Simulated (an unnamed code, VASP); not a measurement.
## TePb2S in VASP and in the unnamed code

File INCAR:

```
  PREC = Accurate
  ENCUT = 500
  EDIFF = 1E-6
  ISMEAR = 0
  SIGMA = 0.05
  LREAL = False
  LASPH = True
  NELM = 120
  ALGO = Normal
  ISIF = 2
  LWAVE = False
  LCHARG = False
  GGA = CA
  NBANDS = 28
  GGA_COMPAT = False
```

KPOINTS

```
regular mesh
0
Gamma
  9 9 9
```

The input POSCAR:

```
TePb2S
1.0
    2.1613616598      1.2478627361      7.0396532583
   -2.1613616598      1.2478627361      7.0396532583
    0.0000000000     -2.4957254723      7.0396532583
Te Pb S
1 2 1
Direct
    0.5016978801      0.5016978801      0.5016978801
    0.7513312375      0.7513312375      0.7206788277
    0.2485719488      0.2485719488      0.2792243586
   -0.0061319308     -0.0061319308     -0.0061319308
```

Input for the unnamed code:

```yaml
crystal:
  lattice:
    - [2.1613616598, 1.2478627361, 7.0396532583]
    - [-2.1613616598, 1.2478627361, 7.0396532583]
    - [0.0, -2.4957254723, 7.0396532583]
  atoms:
    - { symbol: Te, position: [0.5016978801, 0.5016978801, 0.5016978801] }
    - { symbol: Pb, position: [0.7513312375, 0.7513312375, 0.7206788277] }
    - { symbol: Pb, position: [0.2485719488, 0.2485719488, 0.2792243586] }
    - { symbol: S, position: [-0.0061319308, -0.0061319308, -0.0061319308] }
basis:
  ecutwfc: 420
kpoints:
  mp_grid: { grid: [9, 9, 9] }
hamiltonian:
  xc: lda
  pseudopotentials: { kind: paw }
scf:
  occupations: { method: gaussian, width: 0.05 }
output:
  forces: true
  stress: true
  eigenvalues: true
```

Change from the starting cell: mode 7 frozen in at +0.076 Å and mode 12 at -0.130 Å (largest displacements).

Alike in both runs: task single point; functional LDA; k mesh 9 × 9 × 9; occupations gaussian, width 0.05 eV; no spin polarisation.

|  | VASP | unnamed code |
| --- | --- | --- |
| version | VASP 6.6.1 | unnamed code |
| potentials or method | VASP PAW LDA potentials, release 64 (Te, Pb_d, S), cutoff 500 eV | scalar-relativistic, plane waves, PAW |
| valence electrons in the cell | 40 | 50 |

|  | VASP | unnamed code | unnamed code less VASP |
| --- | --- | --- | --- |
| gap on the k mesh at the Fermi level (eV) | 0.51 | 0.53 | +0.022 |
| least direct gap on the mesh (eV) | 0.52 | 0.54 | +0.017 |
| pressure (GPa) | 0.3 | 0.2 | -0.07 |
| traceless stress, the component that is largest in VASP (GPa) | 0.17 | 0.17 | -0.003 |
| rms of the force components (eV/Å) | 0.210 | 0.209 | -0.0006 |

LDA's correlation is that of Perdew and Zunger in VASP and of Perdew and Wang (1992) in the unnamed code. Atom by atom the forces differ by 0.003 eV/Å (rms over components). VASP's potentials hold 40 valence electrons a cell and the unnamed code's 50, so a difference there can come from the potentials and not from the codes.

Spin-orbit coupling is off throughout.

Time and hardware:

- unnamed code: 115 s of wall time on 1 thread of an Arm Neoverse N1, started by `dft run input.yaml --threads 1 --pin off --max-ram 2048MiB --backend cpu --events-out ev --progress --plain --runs-dir out`.

Each time is that of a single run on a host shared with other jobs, which can slow it. A time includes anything else that the run computed. The unnamed code was a development build.
